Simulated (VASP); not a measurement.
Runs of VASP 6.6.1 on BP. The structure is that of space group F-43m (No. 216), or close to it. The cells are those of the table. 

```tsv
cell	gap on the mesh (eV)	pressure (GPa)
a = 3.184 Å, angles 60.0°, 2 atoms	1.20	(b)
a = 3.150 Å, angles 60.0°, 2 atoms	1.15	11.0
a = 3.216 Å, angles 60.0°, 2 atoms	(a)	-0.2
a = 3.248 Å, angles 60.0°, 2 atoms	1.29	-4.7
```

Alike in all rows: task single point; level PBE; potentials or basis VASP PAW PBE potentials, release 64 (B, P); no spin polarisation; k mesh 14 × 14 × 14; cutoff (eV) 500; smearing gaussian 0.02 eV.

Task: Estimate the missing entries.

Result: (a) 1.25; (b) 5.0.

Caveats: the cell stands under pressure (at least some runs); the cell stands under tension (at least some runs).

A k mesh can miss the band edges.

Time and hardware: 4 timed runs behind this (PBE single point; inputs of 2 atoms) took 9.6 to 16 s of wall time each, on one MPI rank of Intel Xeon (Emerald Rapids) or Intel Xeon 8481C. The hosts were shared with other jobs, which can slow a run.
